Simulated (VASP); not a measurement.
# Si2SnGe (R3m) in VASP: relaxation of shape and atoms at fixed volume with PBEsol

Aim: the relaxation of shape and atoms at fixed volume of Si2SnGe with PBEsol.

Program: VASP 6.6.1. These are calculated values, not measurements. Logs are shortened: lines on timing, memory, paths and dates and some standing lists are left out, and cuts for length are marked.

### Step 1. The cell of the first run

It takes space group R3m (No. 160, trigonal). Conventional cell: a = 4.052 Å, b = 4.052 Å, c = 19.929 Å, α = 90.00°, β = 90.00°, γ = 120.00°. Within 3.1 Å of Si (site symmetry 3m) lie 1 Ge at 2.38 Å and 3 Sn at 2.52 Å. Within 3.2 Å of Si (site symmetry 3m) lie 3 Ge at 2.45 Å and 1 Sn at 2.58 Å. Within 3.3 Å of Sn (site symmetry 3m) lie 4 Si at 2.52 to 2.58 Å. Within 3.1 Å of Ge (site symmetry 3m) lie 4 Si at 2.38 to 2.45 Å.

### Step 2. Relaxation of shape and atoms at fixed volume, PBEsol (23.62 Å³/atom)

INCAR reads:

```
PREC = Accurate
ENCUT = 500
EDIFF = 1E-7
ISMEAR = -1
SIGMA = 0.15
LREAL = F
LASPH = T
NELM = 120
ALGO = Normal
ISIF = 4
LWAVE = F
LCHARG = F
GGA = PS
IBRION = 2
NSW = 80
EDIFFG = -0.001
GGA_COMPAT = F
NELMIN = 4
```

KPOINTS reads:

```
Automatic mesh
0
Gamma
  12 12 12
```

POSCAR reads:

```
Si2SnGe
1.0
    2.0261372938      1.1697909120      6.6428973477
   -2.0261372938      1.1697909120      6.6428973477
    0.0000000000     -2.3395818239      6.6428973477
Si Sn Ge
2 1 1
Direct
    0.0053416842      0.0053416842      0.0053416842
    0.4952187241      0.4952187241      0.4952187241
    0.6244826014      0.6244826014      0.6244826014
    0.1249569902      0.1249569902      0.1249569902
```

Potentials or basis: VASP PAW PBE potentials, release 64 (Si, Sn_d, Ge_d).

Run with:

```sh
cat potpaw_PBE.64/Si/POTCAR potpaw_PBE.64/Sn_d/POTCAR potpaw_PBE.64/Ge_d/POTCAR > POTCAR
mpirun -np 1 vasp_std > vasp.out
```

OUTCAR:

```text
PREC = Accurate
   ENCUT = 500
   EDIFF = 1E-7
   ISMEAR = -1
   LREAL = F
   LASPH = T
   NELM = 120
   ISIF = 4
   GGA = PS
   IBRION = 2
   NSW = 80
   EDIFFG = -0.001
   NELMIN = 4

 ion  position               nearest neighbor table
   1  0.005  0.005  0.005-   4 2.38   3 2.52   3 2.52   3 2.52
   2  0.495  0.495  0.495-   4 2.45   4 2.45   4 2.45   3 2.58
   3  0.624  0.624  0.624-   1 2.52   1 2.52   1 2.52   2 2.58
   4  0.125  0.125  0.125-   1 2.38   2 2.45   2 2.45   2 2.45

  LATTYP: Found a trigonal (rhomboedric) cell.
 ALAT       =     7.0428494435
 COS(alpha) =     0.8344722059

  Lattice vectors:

 A1 = (   2.0261372938,   1.1697909120,   6.6428973477)
 A2 = (  -2.0261372938,   1.1697909120,   6.6428973477)
 A3 = (   0.0000000000,  -2.3395818239,   6.6428973477)

Analysis of symmetry for initial positions (statically):
=====================================================================
 Subroutine PRICEL returns:
 Original cell was already a primitive cell.

 Routine SETGRP: Setting up the symmetry group for a
 trigonal (rhombohedral) supercell.

 Subroutine GETGRP returns: Found  6 space group operations
 (whereof  6 operations were pure point group operations)
 out of a pool of 12 trial point group operations.

The static configuration has the point symmetry C_3v.

Analysis of symmetry for dynamics (positions and initial velocities):
=====================================================================
 Subroutine PRICEL returns:
 Original cell was already a primitive cell.

 Routine SETGRP: Setting up the symmetry group for a
 trigonal (rhombohedral) supercell.

 Subroutine GETGRP returns: Found  6 space group operations
 (whereof  6 operations were pure point group operations)
 out of a pool of 12 trial point group operations.

The dynamic configuration has the point symmetry C_3v.

 Subroutine INISYM returns: Found  6 space group operations
 (whereof  6 operations are pure point group operations),
 and found     1 'primitive' translations

----------------------------------------------------------------------------------------

                                     Primitive cell

  volume of cell :      94.4683

  direct lattice vectors                    reciprocal lattice vectors
     2.026137294  1.169790912  6.642897348     0.246774985  0.142475604  0.050178908
    -2.026137294  1.169790912  6.642897348    -0.246774985  0.142475604  0.050178908
     0.000000000 -2.339581824  6.642897348     0.000000000 -0.284951208  0.050178908

  length of vectors
     7.042849443  7.042849443  7.042849443     0.289335642  0.289335642  0.289335642

  position of ions in fractional coordinates (direct lattice)
     0.005341684  0.005341684  0.005341684
     0.495218724  0.495218724  0.495218724
     0.624482601  0.624482601  0.624482601
     0.124956990  0.124956990  0.124956990

  ion indices of the primitive-cell ions
   primitive index   ion index
                 1           1
                 2           2
                 3           3
                 4           4

----------------------------------------------------------------------------------------

 KPOINTS: Automatic mesh

Automatic generation of k-mesh.
 Grid dimensions read from file:
 generate k-points for:   12   12   12

 Generating k-lattice:

  Cartesian coordinates                     Fractional coordinates (reciprocal lattice)
     0.020564582  0.011872967  0.004181576     0.083333333  0.000000000 -0.000000000
    -0.020564582  0.011872967  0.004181576     0.000000000  0.083333333 -0.000000000
     0.000000000 -0.023745934  0.004181576     0.000000000  0.000000000  0.083333333

  Length of vectors
     0.024111303  0.024111303  0.024111303

  Shift w.r.t. Gamma in fractional coordinates (k-lattice)
     0.000000000  0.000000000  0.000000000

 Subroutine IBZKPT returns following result:
 ===========================================

 Found    189 irreducible k-points:

 Following reciprocal coordinates:
            Coordinates               Weight
  0.000000  0.000000  0.000000      1.000000
  0.083333  0.000000  0.000000      6.000000
  0.166667 -0.000000 -0.000000      6.000000
  0.250000  0.000000  0.000000      6.000000
  0.333333  0.000000  0.000000      6.000000
  0.416667  0.000000 -0.000000      6.000000
[... 16 lines left out ...]
  0.500000  0.166667  0.000000     12.000000
 -0.416667  0.166667  0.000000     12.000000
 [... further k-points ...]
   k-points           NKPTS =    189   k-points in BZ     NKDIM =    189   number of bands    NBANDS=     22
   number of dos      NEDOS =    301   number of ions     NIONS =      4
   total plane-waves  NPLWV = 157464
   dimension x,y,z NGX =    54 NGY =   54 NGZ =   54
   dimension x,y,z NGXF=   108 NGYF=  108 NGZF=  108
   ions per type =               2   1   1
   NGX,Y,Z   is equivalent  to a cutoff of  12.75, 12.75, 12.75 a.u.
   NGXF,Y,Z  is equivalent  to a cutoff of  25.49, 25.49, 25.49 a.u.
 SYSTEM =  unknown system
   PREC   = accura    normal or accurate (medium, high low for compatibility)
   ISTART =      0    job   : 0-new  1-cont  2-samecut
   ICHARG =      2    charge: 1-file 2-atom 10-const
   ISPIN  =      1    spin polarized calculation?
   LNONCOLLINEAR =      F non collinear calculations
   LSORBIT =      F    spin-orbit coupling
   LASPH  =      T    aspherical Exc in radial PAW
   ENCUT  =  500.0 eV  36.75 Ry    6.06 a.u.  12.84 12.84 12.84*2*pi/ulx,y,z
   NELM   =    120;   NELMIN=  4; NELMDL= -5     # of ELM steps
   EDIFF  = 0.1E-06   stopping-criterion for ELM
   LREAL  =      F    real-space projection
   EDIFFG = -.1E-02   stopping-criterion for IOM
   NSW    =     80    number of steps for IOM
   IBRION =      2    ionic relax: 0-MD 1-quasi-New 2-CG
   NFREE  =      1    steps in history (QN), initial steepest desc. (CG)
   ISIF   =      4    stress and relaxation
   ISYM   =      2    0-nonsym 1-usesym 2-fastsym
   POTIM  = 0.5000    time-step for ionic-motion
   TEBEG  =    0.0;   TEEND  =   0.0 temperature during run
   PSTRESS=    0.0 pullay stress
   NELECT =      36.0000    total number of electrons
   NUPDOWN=      -1.0000    fix difference up-down
   EMIN   =  10.00;   EMAX   =-10.00  energy-range for DOS
   EFERMI =   0.00;   METHOD = LEGACY
   ISMEAR =    -1;   SIGMA  =   0.15  broadening in eV -4-tet -1-fermi 0-gaus
   EFERMI_NEDOS =   21; number of points for ismear=-14 and -15
   IALGO  =     38    algorithm
   IMIX   =      4    mixing-type and parameters
     AMIX     =   0.40;   BMIX     =  1.00
     AMIX_MAG =   1.60;   BMIX_MAG =  1.00
  volume/ion in A,a.u.               =      23.62       159.38
  Fermi-wavevector in a.u.,A,eV,Ry     =   1.186899  2.242914 19.166919  1.408729
  Thomas-Fermi vector in A             =   2.323062
   LORBIT       =      0    0 simple, 1 ext, 2 COOP (PROOUT), +10 PAW based schemes
   GGA     = PS    functional components
   LHFCALC =     F    Hartree Fock is set to
   AEXX    =    0.0000 exact exchange contribution
   IVDW    =     0    specifies the selected vdW correction
   LEPSILON=     F    determine dielectric tensor
   LRPA    =     F    only Hartree local field effects (RPA)
 conjugate gradient relaxation of ions
 non-spin polarized calculation
  energy-cutoff  :      500.00
  volume of cell :       94.47
 maximum number of plane-waves:      2437
 NGX is ok and might be reduce to    54
   NGX = 25   NGY = 25   NGZ = 25

--------------------------------------- Ionic step        1  -------------------------------------------

 number of electron      35.9999999 magnetization

 Free energy of the ion-electron system (eV)
  ---------------------------------------------------
  ext. energy  EPLUGINS =         0.00000000
  ---------------------------------------------------
  free energy    TOTEN  =       -20.18326052 eV

  energy without entropy =      -20.16252617  energy(sigma->0) =      -20.17289334

------------------------ aborting loop because EDIFF is reached ----------------------------------------

  FORCE on cell =-STRESS in cart. coord.  units (eV):
  Direction    XX          YY          ZZ          XY          YZ          ZX
  --------------------------------------------------------------------------------------
  -------------------------------------------------------------------------------------
  Total        0.8039506      0.8039506      0.8441368      0.0000000      0.0000000      0.0000000
  in kB       13.6349649     13.6349649     14.3165220      0.0000000      0.0000000      0.0000000
  external PRESSURE =      13.8621506 kB  Pullay stress =       0.0000000 kB

 VOLUME and BASIS-vectors are now :
 -----------------------------------------------------------------------------
  energy-cutoff  :      500.00
  volume of cell :       94.47
      direct lattice vectors                 reciprocal lattice vectors
     2.026137294  1.169790912  6.642897348     0.246774985  0.142475604  0.050178908
    -2.026137294  1.169790912  6.642897348    -0.246774985  0.142475604  0.050178908
     0.000000000 -2.339581824  6.642897348     0.000000000 -0.284951208  0.050178908
[... 153 lines left out ...]
 POSITION                                       TOTAL-FORCE (eV/Angst)
 -----------------------------------------------------------------------------------
      0.00000      0.00000      0.10831         0.000000      0.000000      0.002011
      0.00000      0.00000      9.87272         0.000000     -0.000000     -0.000366
      0.00000      0.00000     12.44804         0.000000      0.000000      0.001703
      0.00000      0.00000      2.49368         0.000000     -0.000000     -0.003348
 -----------------------------------------------------------------------------------
    total drift:                               -0.000000     -0.000000      0.000248

  FREE ENERGIE OF THE ION-ELECTRON SYSTEM (eV)
  ---------------------------------------------------
  free  energy   TOTEN  =       -20.1833625231 eV

  energy  without entropy=      -20.1621733890  energy(sigma->0) =      -20.17276796

--------------------------------------- Ionic step        6  -------------------------------------------

 number of electron      35.9999998 magnetization

 Free energy of the ion-electron system (eV)
  ---------------------------------------------------
  ext. energy  EPLUGINS =         0.00000000
  ---------------------------------------------------
  free energy    TOTEN  =       -20.18336326 eV

  energy without entropy =      -20.16217832  energy(sigma->0) =      -20.17277079

 E-fermi :   5.9495     XC(G=0):  -9.6626

 val. band max:        5.9268713052   @ k =   0.0833   0.0833   0.0833
 cond. band min:       5.9677381921   @ k =   0.0000   0.0000   0.0000
 fundamental gap:      0.0408668869
 Fermi energy:         5.9495152364

 k-point     1 :       0.0000    0.0000    0.0000
  band No.  band energies     occupation
      1     -18.8034      2.00000
      2     -18.7998      2.00000
      3     -18.7998      2.00000
      4     -18.7759      2.00000
      5     -18.7759      2.00000
      6     -15.4009      2.00000
[... 14 lines left out ...]
     21       8.0791      0.00000
     22       8.0791      0.00000
[... 552 lines left out ...]
  band No.  band energies     occupation
      1     -18.8020      2.00000
      2     -18.7980      2.00000
      3     -18.7953      2.00000
      4     -18.7774      2.00000
      5     -18.7756      2.00000
      6     -15.4129      2.00000
[... 14 lines left out ...]
     21       9.1109      0.00000
     22       9.3722      0.00000

 [... further k-points ...]
[... 5 lines left out ...]
  --------------------------------------------------------------------------------------
  -------------------------------------------------------------------------------------
  Total        0.8037126      0.8037126      0.8061016      0.0000000      0.0000000      0.0000000
  in kB       13.6309287     13.6309287     13.6714470      0.0000000      0.0000000      0.0000000
  external PRESSURE =      13.6444348 kB  Pullay stress =       0.0000000 kB

 VOLUME and BASIS-vectors are now :
 -----------------------------------------------------------------------------
  energy-cutoff  :      500.00
  volume of cell :       94.47
      direct lattice vectors                 reciprocal lattice vectors
     2.025615165  1.169489461  6.646322376     0.246838594  0.142512329  0.050153049
    -2.025615165  1.169489461  6.646322376    -0.246838594  0.142512329  0.050153049
     0.000000000 -2.338978921  6.646322376     0.000000000 -0.285024658  0.050153049

 POSITION                                       TOTAL-FORCE (eV/Angst)
 -----------------------------------------------------------------------------------
      0.00000      0.00000      0.10842         0.000000      0.000000      0.000474
      0.00000      0.00000      9.87308         0.000000      0.000000      0.000275
      0.00000      0.00000     12.44860         0.000000      0.000000      0.000181
      0.00000      0.00000      2.49360        -0.000000     -0.000000     -0.000930
 -----------------------------------------------------------------------------------
    total drift:                                0.000000     -0.000000      0.000359

  FREE ENERGIE OF THE ION-ELECTRON SYSTEM (eV)
  ---------------------------------------------------
  free  energy   TOTEN  =       -20.1833632590 eV

  energy  without entropy=      -20.1621783170  energy(sigma->0) =      -20.17277079

 reached required accuracy - stopping structural energy minimisation
```

Wall time 25 min (1 thread of Intel Xeon 6975P-C (Granite Rapids), shared host); peak memory 0.69 GiB.

Results:

```yaml
Free_energy: -20.1834 eV
Energy_gained_by_relaxing: 0.0 meV/atom
Ionic_steps: 6
Pressure_after_relaxing: 1.4 GPa
Band_gap_on_the_k_mesh: zero (filled and empty bands touch)
```

Step by step:
```tsv
step	energy change (eV)	largest force (eV/Å)	pressure (GPa)	volume (Å³)
1	0.0000	0.0301	1.39	94.47
2	-0.0001	0.0174	1.38	94.47
3	-0.0001	0.0128	1.37	94.47
4	-0.0001	0.0100	1.37	94.47
5	-0.0001	0.0033	1.37	94.47
6	-0.0001	0.0009	1.36	94.47
```

Final structure:
```cif
data_structure
_symmetry_space_group_name_H-M 'P 1'
_symmetry_Int_Tables_number 1
_cell_length_a 7.0459
_cell_length_b 7.0459
_cell_length_c 7.0459
_cell_angle_alpha 33.415
_cell_angle_beta 33.415
_cell_angle_gamma 33.415
_cell_volume 94.47
loop_
_atom_site_label
_atom_site_type_symbol
_atom_site_fract_x
_atom_site_fract_y
_atom_site_fract_z
_atom_site_occupancy
Si1 Si 0.00544 0.00544 0.00544 1
Si2 Si 0.49517 0.49517 0.49517 1
Sn1 Sn 0.62434 0.62434 0.62434 1
Ge1 Ge 0.12506 0.12506 0.12506 1
```

Caveat: semilocal functionals underestimate gaps, and a narrow one can read as zero; the PAW data sets were made with another functional, which shifts forces and pressure a little; spin-orbit coupling is left out, which moves the levels of the heavy elements.

The gap in the log of VASP goes by the Fermi energy; the results here count the filled bands.